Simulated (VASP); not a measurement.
# GaN: single point with PBE

GaN:

```
Ga N
1.0
     3.21838    0.00000    0.00000
    -1.60919    2.78720    0.00000
     0.00000    0.00000    5.24298
Ga N
2 2
Cartesian
  0.0000 1.8581 0.0007
  1.6092 0.9291 2.6222
  0.0000 1.8581 1.9759
  1.6092 0.9291 4.5974
```

| Property | Result |
| --- | --- |
| Program | VASP 6.6.1 |
| Task | single point |
| Functional | PBE |
| Potentials or basis | VASP PAW PBE potentials, release 64 (Ga_d, N) |
| Cutoff | 600 eV |
| k mesh | 8 × 8 × 5 |
| Occupations | gaussian, width 0.01 eV |
| Spin | no spin polarisation |

* Pressure: 0.0 GPa
* Band gap on the k mesh: 1.72 eV

Levels at points of the mesh, in eV from the valence-band top:
```csv
k point,band 16,band 17,band 18,band 19,band 20,band 21
"(0.00, 0.00, 0.00)",-0.04,0.00,0.00,1.72,4.07,9.02
"(0.50, 0.00, 0.00)",-2.64,-2.11,-0.96,4.98,5.37,5.98
```

Run time: 100 s on 1 thread of Intel Xeon 8259CL (shared host), peak memory 0.2 GiB.
